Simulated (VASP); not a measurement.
# HgH3 (I4/mmm) in VASP: single point with PBE

Aim: the single point of HgH3 with PBE.

Everything below comes from runs of VASP 6.6.1. Logs are shortened: lines on timing, memory, paths and dates and some standing lists are left out, and cuts for length are marked.

## (1) The cell of the first run

Symmetry: I4/mmm, No. 139, tetragonal system. The conventional cell has a = 3.000 Å, b = 3.000 Å, c = 7.756 Å, α = 90.00°, β = 90.00°, γ = 90.00°. Within 2.8 Å of Hg (site symmetry 4/mmm) lie 12 H at 2.12 to 2.45 Å. Within 2.8 Å of H (site symmetry 4/mmm) lie 4 Hg at 2.12 Å and 8 H at 2.45 Å. Within 2.8 Å of H (site symmetry -4m2) lie 8 H at 2.12 to 2.45 Å and 4 Hg at 2.45 Å.

## (2) Single point, PBE

The input, INCAR:

```
  ALGO = Normal
  EDIFF = 1E-6
  ENCUT = 550
  GGA = PE
  GGA_COMPAT = F
  ISIF = 2
  ISMEAR = 0
  LASPH = T
  LCHARG = T
  LELF = T
  LREAL = F
  LVHAR = T
  LWAVE = F
  NBANDS = 20
  NELM = 120
  PREC = Accurate
  SIGMA = 0.1
```

The input, KPOINTS:

```
k-points
0
Gamma
  22 22 22
```

The input, POSCAR:

```
HgH3
1.0
   -1.5000872863      1.5000872863      3.8782346902
    1.5000872863     -1.5000872863      3.8782346902
    1.5000872863      1.5000872863     -3.8782346902
Hg H
1 3
Direct
    0.0000000000      0.0000000000      0.0000000000
    0.5000000000      0.5000000000      0.0000000000
    0.2500000000      0.7500000000      0.5000000000
    0.7500000000      0.2500000000      0.5000000000
```

Potentials or basis: VASP PAW PBE potentials, release 64 (Hg_sv_GW, H).

Launch:

```console
$ cat potpaw_PBE.64/Hg_sv_GW/POTCAR potpaw_PBE.64/H/POTCAR > POTCAR
$ mpirun -np 1 vasp_std > vasp.out
```

OUTCAR:

```text
EDIFF = 1E-6
   ENCUT = 550
   GGA = PE
   ISIF = 2
   ISMEAR = 0
   LASPH = T
   LREAL = F
   NELM = 120
   PREC = Accurate

 ion  position               nearest neighbor table
   1  0.000  0.000  0.000-
   2  0.500  0.500  0.000-
   3  0.250  0.750  0.500-
   4  0.750  0.250  0.500-

  LATTYP: Found a body centered tetragonal cell.
 ALAT       =     3.0001745726
 C/A-ratio  =     2.5853393503

  Lattice vectors:

 A1 = (  -1.5000872863,   1.5000872863,   3.8782346902)
 A2 = (   1.5000872863,  -1.5000872863,   3.8782346902)
 A3 = (   1.5000872863,   1.5000872863,  -3.8782346902)

Analysis of symmetry for initial positions (statically):
=====================================================================
 Subroutine PRICEL returns:
 Original cell was already a primitive cell.

 Routine SETGRP: Setting up the symmetry group for a
 body centered tetragonal supercell.

 Subroutine GETGRP returns: Found 16 space group operations
 (whereof 16 operations were pure point group operations)
 out of a pool of 16 trial point group operations.

The static configuration has the point symmetry D_4h.

Analysis of symmetry for dynamics (positions and initial velocities):
=====================================================================
 Subroutine PRICEL returns:
 Original cell was already a primitive cell.

 Routine SETGRP: Setting up the symmetry group for a
 body centered tetragonal supercell.

 Subroutine GETGRP returns: Found 16 space group operations
 (whereof 16 operations were pure point group operations)
 out of a pool of 16 trial point group operations.

The dynamic configuration has the point symmetry D_4h.

 Subroutine INISYM returns: Found 16 space group operations
 (whereof 16 operations are pure point group operations),
 and found     1 'primitive' translations

----------------------------------------------------------------------------------------

                                     Primitive cell

  volume of cell :      34.9082

  direct lattice vectors                    reciprocal lattice vectors
[... 83 lines left out ...]
   ISTART =      0    job   : 0-new  1-cont  2-samecut
   ICHARG =      2    charge: 1-file 2-atom 10-const
   ISPIN  =      1    spin polarized calculation?
   LNONCOLLINEAR =      F non collinear calculations
   LSORBIT =      F    spin-orbit coupling
   LASPH  =      T    aspherical Exc in radial PAW
   ENCUT  =  550.0 eV  40.42 Ry    6.36 a.u.   8.45  8.45  8.45*2*pi/ulx,y,z
   NELM   =    120;   NELMIN=  2; NELMDL= -5     # of ELM steps
   EDIFF  = 0.1E-05   stopping-criterion for ELM
   LREAL  =      F    real-space projection
   EDIFFG = 0.1E-04   stopping-criterion for IOM
   NSW    =      0    number of steps for IOM
   IBRION =     -1    ionic relax: 0-MD 1-quasi-New 2-CG
   NFREE  =      0    steps in history (QN), initial steepest desc. (CG)
   ISIF   =      2    stress and relaxation
   ISYM   =      2    0-nonsym 1-usesym 2-fastsym
   POTIM  = 0.5000    time-step for ionic-motion
   TEBEG  =    0.0;   TEEND  =   0.0 temperature during run
   PSTRESS=    0.0 pullay stress
   NELECT =      23.0000    total number of electrons
   NUPDOWN=      -1.0000    fix difference up-down
   EMIN   =  10.00;   EMAX   =-10.00  energy-range for DOS
   EFERMI =   0.00;   METHOD = LEGACY
   ISMEAR =     0;   SIGMA  =   0.10  broadening in eV -4-tet -1-fermi 0-gaus
   EFERMI_NEDOS =   21; number of points for ismear=-14 and -15
   IALGO  =     38    algorithm
   IMIX   =      4    mixing-type and parameters
     AMIX     =   0.40;   BMIX     =  1.00
     AMIX_MAG =   1.60;   BMIX_MAG =  1.00
  volume/ion in A,a.u.               =       8.73        58.89
  Fermi-wavevector in a.u.,A,eV,Ry     =   1.424541  2.691993 27.610549  2.029318
  Thomas-Fermi vector in A             =   2.545021
   LORBIT       =      0    0 simple, 1 ext, 2 COOP (PROOUT), +10 PAW based schemes
   GGA     = PE    functional components
   LHFCALC =     F    Hartree Fock is set to
   AEXX    =    0.0000 exact exchange contribution
   IVDW    =     0    specifies the selected vdW correction
   LEPSILON=     F    determine dielectric tensor
   LRPA    =     F    only Hartree local field effects (RPA)
 non-spin polarized calculation
 Gauss-broadening in eV      SIGMA  =   0.10
  energy-cutoff  :      550.00
  volume of cell :       34.91
 maximum number of plane-waves:      1043
 NGX is ok and might be reduce to    36

 number of electron      22.9999997 magnetization

 Free energy of the ion-electron system (eV)
  ---------------------------------------------------
  ext. energy  EPLUGINS =         0.00000000
  ---------------------------------------------------
  free energy    TOTEN  =        -6.08774662 eV

  energy without entropy =       -6.08444399  energy(sigma->0) =       -6.08609530

 E-fermi :   4.0909     XC(G=0): -10.9448

 val. band max:        4.0907221751   @ k =  -0.4091   0.1818   0.0909
 cond. band min:       4.0973689674   @ k =  -0.2273  -0.3636   0.0909
 fundamental gap:      0.0066467923
 Fermi energy:         4.0909336616

 k-point     1 :       0.0000    0.0000    0.0000
  band No.  band energies     occupation
      1    -111.1810      2.00000
      2     -59.5561      2.00000
      3     -59.5561      2.00000
      4     -59.4224      2.00000
      5      -6.8815      2.00000
      6      -4.2810      2.00000
[... 541 lines left out ...]
     19      21.1889      0.00000
     20      21.7992      0.00000

 [... further k-points ...]

------------------------ aborting loop because EDIFF is reached ----------------------------------------

  FORCE on cell =-STRESS in cart. coord.  units (eV):
  Direction    XX          YY          ZZ          XY          YZ          ZX
  --------------------------------------------------------------------------------------
  -------------------------------------------------------------------------------------
  Total       -0.0548657     -0.0548657     -0.0602903      0.0000000     -0.0000000     -0.0000000
  in kB       -2.5181658     -2.5181658     -2.7671379      0.0000000     -0.0000000     -0.0000000
  external PRESSURE =      -2.6011565 kB  Pullay stress =       0.0000000 kB

 VOLUME and BASIS-vectors are now :
 -----------------------------------------------------------------------------
  energy-cutoff  :      550.00
  volume of cell :       34.91
      direct lattice vectors                 reciprocal lattice vectors
    -1.500087286  1.500087286  3.878234690     0.000000000  0.333313938  0.128924637
     1.500087286 -1.500087286  3.878234690     0.333313938  0.000000000  0.128924637
     1.500087286  1.500087286 -3.878234690     0.333313938  0.333313938  0.000000000

 POSITION                                       TOTAL-FORCE (eV/Angst)
 -----------------------------------------------------------------------------------
      0.00000      0.00000      0.00000        -0.000000      0.000000     -0.000000
      0.00000      0.00000      3.87823        -0.000000      0.000000     -0.000000
      1.50009      0.00000      1.93912        -0.000000     -0.000000      0.000000
      0.00000      1.50009      1.93912         0.000000      0.000000     -0.000000
 -----------------------------------------------------------------------------------
    total drift:                               -0.000000      0.000000      0.000000

  FREE ENERGIE OF THE ION-ELECTRON SYSTEM (eV)
  ---------------------------------------------------
  free  energy   TOTEN  =        -6.0877466153 eV

  energy  without entropy=       -6.0844439919  energy(sigma->0) =       -6.08609530
```

stdout:

```text
POSCAR found type information on POSCAR HgH
 POSCAR found :  2 types and       4 ions
 scaLAPACK will be used
 LDA part: xc-table for (Slater+PW92), standard interpolation
 POSCAR, INCAR and KPOINTS ok, starting setup
 FFT: planning ... GRIDC
 FFT: planning ... GRID_SOFT
 FFT: planning ... GRID
 WAVECAR not read
 entering main loop
```

It took 10 min on 1 thread of Intel Xeon Platinum 8488C (Sapphire Rapids), shared host; peak memory 0.8 GiB.

Results:

| Property | Result |
| --- | --- |
| Free energy | -6.0877 eV |
| Pressure | -0.3 GPa |
| Band gap on the k mesh | zero (an odd number of electrons rules out a gap without spin polarisation) |

Caveat: spin-orbit coupling is left out, which moves the levels of the heavy elements; an odd number of electrons without spin polarisation forces a metal; a magnetic or distorted state may lie lower.
